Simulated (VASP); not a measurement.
# WS2 (P6_3/mmc) in VASP: a series of runs

Runs on WS2. Level: LDA. Tasks: single point.

Program: VASP 6.6.1. These are calculated values, not measurements. Logs are shortened: lines on timing, memory, paths and dates and some standing lists are left out, and cuts for length are marked.

### 1 The cell of the first run

It takes space group P6_3/mmc (No. 194, hexagonal). The conventional cell has a = 3.111 Å, b = 3.111 Å, c = 12.177 Å, α = 90.00°, β = 90.00°, γ = 120.00°. W (site symmetry -6m2) has 6 S at 2.38 Å and 6 W at 3.11 Å within 3.2 Å. Within 3.2 Å of S (site symmetry 3m) lie 3 W at 2.38 Å and 7 S at 3.11 to 3.14 Å.

### 2 Single point, LDA (film at in-plane strain -0.005)

File INCAR:

```
SYSTEM = WS2
PREC = Accurate
ENCUT = 500
EDIFF = 1E-6
ISMEAR = 0
SIGMA = 0.01
LREAL = .FALSE.
LASPH = .TRUE.
NELM = 120
ALGO = Normal
ISIF = 2
LWAVE = .FALSE.
LCHARG = .TRUE.
LELF = .TRUE.
LVHAR = .TRUE.
NBANDS = 35
GGA_COMPAT = .FALSE.
```

File KPOINTS:

```
Automatic mesh
0
G
  6 6 2
  0 0 0
```

File POSCAR:

```
WS2
1.0
    3.1111892900      0.0000000000      0.0000000000
   -1.5555946450      2.6943689611      0.0000000000
    0.0000000000      0.0000000000     12.1768313762
W S
2 4
Direct
    0.3333333333      0.6666666667      0.2500000000
    0.6666666667      0.3333333333      0.7500000000
    0.3333333333      0.6666666667      0.6212328746
    0.6666666667      0.3333333333      0.1212328746
    0.3333333333      0.6666666667      0.8787671254
    0.6666666667      0.3333333333      0.3787671254
```

Potentials or basis: VASP PAW LDA potentials, release 64 (W_sv, S).

Command:

```
> cat potpaw_LDA.64/W_sv/POTCAR potpaw_LDA.64/S/POTCAR > POTCAR
> mpirun -np 1 vasp_std > vasp.out
```

OUTCAR:

```text
SYSTEM = WS2
   PREC = Accurate
   ENCUT = 500
   EDIFF = 1E-6
   ISMEAR = 0
   LREAL = .FALSE.
   LASPH = .TRUE.
   NELM = 120
   ISIF = 2

 ion  position               nearest neighbor table
   1  0.333  0.667  0.250-   4 2.38   6 2.38   4 2.38   6 2.38   4 2.38   6 2.38
   2  0.667  0.333  0.750-   3 2.38   5 2.38   3 2.38   5 2.38   3 2.38   5 2.38
   3  0.333  0.667  0.621-   2 2.38   2 2.38   2 2.38
   4  0.667  0.333  0.121-   1 2.38   1 2.38   1 2.38
   5  0.333  0.667  0.879-   2 2.38   2 2.38   2 2.38
   6  0.667  0.333  0.379-   1 2.38   1 2.38   1 2.38

  LATTYP: Found a hexagonal cell.
 ALAT       =     3.1111892900
 C/A-ratio  =     3.9138831621

  Lattice vectors:

 A1 = (   3.1111892900,   0.0000000000,   0.0000000000)
 A2 = (  -1.5555946450,   2.6943689611,   0.0000000000)
 A3 = (   0.0000000000,   0.0000000000,  12.1768313762)

Analysis of symmetry for initial positions (statically):
=====================================================================
 Subroutine PRICEL returns:
 Original cell was already a primitive cell.

 Routine SETGRP: Setting up the symmetry group for a
 hexagonal supercell.

 Subroutine GETGRP returns: Found 24 space group operations
 (whereof 12 operations were pure point group operations)
 out of a pool of 24 trial point group operations.

The static configuration has the point symmetry D_3d.
 The point group associated with its full space group is D_6h.

Analysis of symmetry for dynamics (positions and initial velocities):
=====================================================================
 Subroutine PRICEL returns:
 Original cell was already a primitive cell.

 Routine SETGRP: Setting up the symmetry group for a
 hexagonal supercell.

 Subroutine GETGRP returns: Found 24 space group operations
 (whereof 12 operations were pure point group operations)
 out of a pool of 24 trial point group operations.

The dynamic configuration has the point symmetry D_3d.
 The point group associated with its full space group is D_6h.

 Subroutine INISYM returns: Found 24 space group operations
 (whereof 12 operations are pure point group operations),
 and found     1 'primitive' translations

----------------------------------------------------------------------------------------

[... 89 lines left out ...]
   EDIFF  = 0.1E-05   stopping-criterion for ELM
   LREAL  =      F    real-space projection
   EDIFFG = 0.1E-04   stopping-criterion for IOM
   NSW    =      0    number of steps for IOM
   IBRION =     -1    ionic relax: 0-MD 1-quasi-New 2-CG
   NFREE  =      0    steps in history (QN), initial steepest desc. (CG)
   ISIF   =      2    stress and relaxation
   ISYM   =      2    0-nonsym 1-usesym 2-fastsym
   POTIM  = 0.5000    time-step for ionic-motion
   TEBEG  =    0.0;   TEEND  =   0.0 temperature during run
   PSTRESS=    0.0 pullay stress
   NELECT =      52.0000    total number of electrons
   NUPDOWN=      -1.0000    fix difference up-down
   EMIN   =  10.00;   EMAX   =-10.00  energy-range for DOS
   EFERMI =   0.00;   METHOD = LEGACY
   ISMEAR =     0;   SIGMA  =   0.01  broadening in eV -4-tet -1-fermi 0-gaus
   EFERMI_NEDOS =   21; number of points for ismear=-14 and -15
   IALGO  =     38    algorithm
   IMIX   =      4    mixing-type and parameters
     AMIX     =   0.40;   BMIX     =  1.00
     AMIX_MAG =   1.60;   BMIX_MAG =  1.00
  volume/ion in A,a.u.               =      17.01       114.81
  Fermi-wavevector in a.u.,A,eV,Ry     =   1.307485  2.470788 23.259388  1.709517
  Thomas-Fermi vector in A             =   2.438216
   LORBIT       =      0    0 simple, 1 ext, 2 COOP (PROOUT), +10 PAW based schemes
   GGA     = CA    functional components
   LHFCALC =     F    Hartree Fock is set to
   AEXX    =    0.0000 exact exchange contribution
   IVDW    =     0    specifies the selected vdW correction
   LEPSILON=     F    determine dielectric tensor
   LRPA    =     F    only Hartree local field effects (RPA)
 non-spin polarized calculation
 Gauss-broadening in eV      SIGMA  =   0.01
  energy-cutoff  :      500.00
  volume of cell :      102.07
 maximum number of plane-waves:      2612
 NGX is ok and might be reduce to    24

 number of electron      51.9999998 magnetization

 Free energy of the ion-electron system (eV)
  ---------------------------------------------------
  ext. energy  EPLUGINS =         0.00000000
  ---------------------------------------------------
  free energy    TOTEN  =       -52.51489489 eV

  energy without entropy =      -52.51489489  energy(sigma->0) =      -52.51489489

 E-fermi :   7.9659     XC(G=0): -11.4644

 val. band max:        7.8385913403   @ k =   0.0000   0.0000   0.0000
 cond. band min:       8.7023627737   @ k =   0.1667   0.1667   0.0000
 fundamental gap:      0.8637714334
 Fermi energy:         7.9659309365

 k-point     1 :       0.0000    0.0000    0.0000
  band No.  band energies     occupation
      1     -66.2461      2.00000
      2     -66.2460      2.00000
      3     -30.8247      2.00000
      4     -30.8246      2.00000
      5     -30.5795      2.00000
      6     -30.5795      2.00000
[... 521 lines left out ...]
     34      12.8223      0.00000
     35      14.4471      0.00000

------------------------ aborting loop because EDIFF is reached ----------------------------------------

  FORCE on cell =-STRESS in cart. coord.  units (eV):
  Direction    XX          YY          ZZ          XY          YZ          ZX
  --------------------------------------------------------------------------------------
  -------------------------------------------------------------------------------------
  Total        1.2831976      1.2831976      0.2680855      0.0000000     -0.0000000      0.0000000
  in kB       20.1412456     20.1412456      4.2079068      0.0000000     -0.0000000      0.0000000
  external PRESSURE =      14.8301326 kB  Pullay stress =       0.0000000 kB

 VOLUME and BASIS-vectors are now :
 -----------------------------------------------------------------------------
  energy-cutoff  :      500.00
  volume of cell :      102.07
      direct lattice vectors                 reciprocal lattice vectors
     3.111189290  0.000000000  0.000000000     0.321420494  0.185572209  0.000000000
    -1.555594645  2.694368961  0.000000000     0.000000000  0.371144418  0.000000000
     0.000000000  0.000000000 12.176831376     0.000000000  0.000000000  0.082123171

 POSITION                                       TOTAL-FORCE (eV/Angst)
 -----------------------------------------------------------------------------------
     -0.00000      1.79625      3.04421         0.000000     -0.000000      0.000000
      1.55559      0.89812      9.13262        -0.000000      0.000000      0.000000
     -0.00000      1.79625      7.56465         0.000000      0.000000     -0.048365
      1.55559      0.89812      1.47623        -0.000000     -0.000000     -0.048365
     -0.00000      1.79625     10.70060         0.000000      0.000000      0.048365
      1.55559      0.89812      4.61218        -0.000000     -0.000000      0.048365
 -----------------------------------------------------------------------------------
    total drift:                               -0.000000      0.000000     -0.000000

  FREE ENERGIE OF THE ION-ELECTRON SYSTEM (eV)
  ---------------------------------------------------
  free  energy   TOTEN  =       -52.5148948920 eV

  energy  without entropy=      -52.5148948920  energy(sigma->0) =      -52.51489489
```

OSZICAR:

```text
N       E                     dE             d eps       ncg     rms          rms(c)
DAV:   1     0.496036341910E+03    0.49604E+03   -0.27842E+04  1068   0.145E+03
DAV:   2    -0.220745422384E+02   -0.51811E+03   -0.50072E+03  1136   0.403E+02
DAV:   3    -0.542719945195E+02   -0.32197E+02   -0.31683E+02  1213   0.938E+01
DAV:   4    -0.550831786832E+02   -0.81118E+00   -0.80492E+00  1213   0.153E+01
DAV:   5    -0.550975861115E+02   -0.14407E-01   -0.14394E-01  1161   0.227E+00    0.410E+01
DAV:   6    -0.529116830923E+02    0.21859E+01   -0.70670E+00  1131   0.179E+01    0.172E+01
DAV:   7    -0.526797313168E+02    0.23195E+00   -0.26116E+00  1080   0.823E+00    0.679E+00
DAV:   8    -0.525176806255E+02    0.16205E+00   -0.41784E-01  1131   0.445E+00    0.208E+00
DAV:   9    -0.525181230328E+02   -0.44241E-03   -0.52414E-02  1172   0.114E+00    0.111E+00
DAV:  10    -0.525152417497E+02    0.28813E-02   -0.22769E-02  1141   0.973E-01    0.364E-01
DAV:  11    -0.525149265225E+02    0.31523E-03   -0.31630E-03  1069   0.343E-01    0.176E-01
DAV:  12    -0.525149013524E+02    0.25170E-04   -0.11915E-04  1117   0.659E-02    0.835E-02
DAV:  13    -0.525148959680E+02    0.53844E-05   -0.28730E-05  1120   0.331E-02    0.414E-02
DAV:  14    -0.525148956667E+02    0.30128E-06   -0.11472E-05  1043   0.206E-02    0.270E-02
DAV:  15    -0.525148948920E+02    0.77470E-06   -0.14725E-06   598   0.885E-03
   1 F= -.52514895E+02 E0= -.52514895E+02  d E =-.296226E-74
```

It took 61 s on 1 thread of Intel Xeon 8481C, shared host; peak memory 0.19 GiB.

Results:

| Property | Result |
| --- | --- |
| Free energy | -52.5149 eV |
| Pressure | 1.5 GPa |
| Largest force | 0.048 eV/Å |
| Band gap on the k mesh | 0.86 eV (least direct gap 1.96 eV) |

Forces on the atoms (eV/Å):
```
W    0.000  0.000  0.000
W    0.000  0.000  0.000
S    0.000  0.000 -0.048
S    0.000  0.000 -0.048
S    0.000  0.000  0.048
S    0.000  0.000  0.048
```

Stress tensor (GPa, compression positive):
```
2.01 0.00 0.00
0.00 2.01 0.00
0.00 0.00 0.42
```

Caveat: the cell differs from its parent crystal (film at in-plane strain -0.005); spin-orbit coupling is left out, which moves the levels of the heavy elements. A k mesh can miss the band edges.

### 3 Single point, LDA (film at in-plane strain +0.01)

File INCAR:

```
PREC = Accurate
ENCUT = 500
EDIFF = 1E-6
ISMEAR = 0
SIGMA = 0.01
LREAL = F
LASPH = T
NELM = 120
ALGO = Normal
ISIF = 2
LWAVE = F
LCHARG = F
NBANDS = 35
GGA_COMPAT = F
```

File KPOINTS:

```
Automatic mesh
0
Gamma
  6 6 2
```

File POSCAR:

```
WS2
1.0
    3.1580916411      0.0000000000      0.0000000000
   -1.5790458206      2.7349875887      0.0000000000
    0.0000000000      0.0000000000     12.1048016420
W S
2 4
Direct
    0.3333333333      0.6666666667      0.2500000000
    0.6666666667      0.3333333333      0.7500000000
    0.3333333333      0.6666666667      0.6218906211
    0.6666666667      0.3333333333      0.1218906211
    0.3333333333      0.6666666667      0.8781093789
    0.6666666667      0.3333333333      0.3781093789
```

Potentials or basis: VASP PAW LDA potentials, release 64 (W_sv, S).

Command:

```
> cat potpaw_LDA.64/W_sv/POTCAR potpaw_LDA.64/S/POTCAR > POTCAR
> mpirun -np 1 vasp_std > vasp.out
```

It took 62 s on 1 thread of Intel Xeon 8481C, shared host; peak memory 0.2 GiB.

Results (log left out):

* Free energy: -52.5060 eV
* Pressure: -1.7 GPa
* Largest force: 0.046 eV/Å
* Band gap on the k mesh: 0.83 eV (least direct gap 1.75 eV)

Forces in eV/Å, atoms in the order of the input:
```
W    0.000  0.000  0.000
W    0.000  0.000  0.000
S    0.000  0.000 -0.046
S    0.000  0.000 -0.046
S    0.000  0.000  0.046
S    0.000  0.000  0.046
```

Stress tensor (GPa, compression positive):
```
-2.68  0.00  0.00
 0.00 -2.68  0.00
 0.00  0.00  0.39
```

Levels at points of the mesh, in eV from the valence-band top:
| k point | band 24 | band 25 | band 26 | band 27 | band 28 | band 29 |
| --- | --- | --- | --- | --- | --- | --- |
| (0.00, 0.00, 0.00) | -1.41 | -1.33 | 0.00 | 2.15 | 2.15 | 2.16 |
| (0.50, 0.00, 0.00) | -1.91 | -1.85 | -1.63 | 2.09 | 2.15 | 2.42 |
| (0.00, 0.00, 0.50) | -2.44 | -0.31 | -0.31 | 2.15 | 2.15 | 2.15 |
| (0.50, 0.00, 0.50) | -2.03 | -1.72 | -1.72 | 2.12 | 2.12 | 2.60 |

Caveat: the cell differs from its parent crystal (film at in-plane strain +0.01); spin-orbit coupling is left out, which moves the levels of the heavy elements. A k mesh can miss the band edges.

### 4 Single point, LDA (film at in-plane strain +0.02)

File INCAR:

```
ALGO     = Normal         # electronic algorithm
EDIFF    = 1E-6           # SCF threshold, eV
ENCUT    = 500            # plane-wave cutoff, eV
GGA_COMPAT= F            
ISIF     = 2              # what is computed and relaxed
ISMEAR   = 0              # smearing method
LASPH    = T              # aspherical terms in the spheres
LCHARG   = T              # write CHGCAR
LELF     = T              # ELF
LREAL    = F              # projectors in reciprocal space
LVHAR    = T            
LWAVE    = F              # write WAVECAR
NBANDS   = 35             # bands
NELM     = 120            # most SCF steps
PREC     = Accurate       # precision mode
SIGMA    = 0.01           # smearing width, eV
```

File KPOINTS:

```
k-points
0
Gamma
  6 6 2
```

File POSCAR:

```
WS2
1.0
    3.1893598752      0.0000000000      0.0000000000
   -1.5946799376      2.7620666737      0.0000000000
    0.0000000000      0.0000000000     12.0598410847
W S
2 4
Direct
    0.3333333333      0.6666666667      0.2500000000
    0.6666666667      0.3333333333      0.7500000000
    0.3333333333      0.6666666667      0.6223332738
    0.6666666667      0.3333333333      0.1223332738
    0.3333333333      0.6666666667      0.8776667262
    0.6666666667      0.3333333333      0.3776667262
```

Command:

```
> cat potpaw_LDA.64/W_sv/POTCAR potpaw_LDA.64/S/POTCAR > POTCAR
> mpirun -np 1 vasp_std > vasp.out
```

Run time: 29 s. Hardware: 1 thread of Intel Xeon 8481C, shared host; peak memory 0.2 GiB.

Results (log left out):

* Free energy: -52.4515 eV
* Pressure: -3.6 GPa
* Largest force: 0.045 eV/Å
* Band gap on the k mesh: 0.81 eV (least direct gap 1.62 eV)

Forces on the atoms (eV/Å):
```
W    0.000  0.000  0.000
W    0.000  0.000  0.000
S    0.000  0.000 -0.045
S    0.000  0.000 -0.045
S    0.000  0.000  0.045
S    0.000  0.000  0.045
```

Stress tensor (GPa, compression positive):
```
-5.53  0.00  0.00
 0.00 -5.53  0.00
 0.00  0.00  0.36
```

Levels at points of the mesh, in eV from the valence-band top:
| k point | band 24 | band 25 | band 26 | band 27 | band 28 | band 29 |
| --- | --- | --- | --- | --- | --- | --- |
| (0.00, 0.00, 0.00) | -1.37 | -1.25 | 0.00 | 2.01 | 2.01 | 2.01 |
| (0.50, 0.00, 0.00) | -2.07 | -1.90 | -1.65 | 1.88 | 1.94 | 2.27 |
| (0.00, 0.00, 0.50) | -2.60 | -0.29 | -0.29 | 2.00 | 2.00 | 2.00 |
| (0.50, 0.00, 0.50) | -2.19 | -1.76 | -1.76 | 1.90 | 1.90 | 2.41 |

Caveat: the cell differs from its parent crystal (film at in-plane strain +0.02); the stress differs along the axes, from -6 to 0 GPa; spin-orbit coupling is left out, which moves the levels of the heavy elements.

### 5 The runs side by side

```tsv
cell	gap on the mesh (eV)	pressure (GPa)	largest force (eV/Å)
a = 3.111, b = 3.111, c = 12.177 Å, angles 90.0, 90.0, 120.0°, 6 atoms, film at in-plane strain -0.005	0.86	1.5	0.05
a = 3.158, b = 3.158, c = 12.105 Å, angles 90.0, 90.0, 120.0°, 6 atoms, film at in-plane strain +0.01	0.83	-1.7	0.05
a = 3.189, b = 3.189, c = 12.060 Å, angles 90.0, 90.0, 120.0°, 6 atoms, film at in-plane strain +0.02	0.81	-3.6	0.04
```

Alike in all rows: task single point; level LDA; potentials or basis VASP PAW LDA potentials, release 64 (W_sv, S); no spin polarisation; k mesh 6 × 6 × 2; cutoff (eV) 500; smearing gaussian 0.01 eV.

Caveats: spin-orbit coupling is left out, which moves the levels of the heavy elements; the stress differs along the axes, from -6 to 0 GPa (at least some runs).

Total energies depend on the potentials used, so only differences within one code and one set of settings carry meaning.
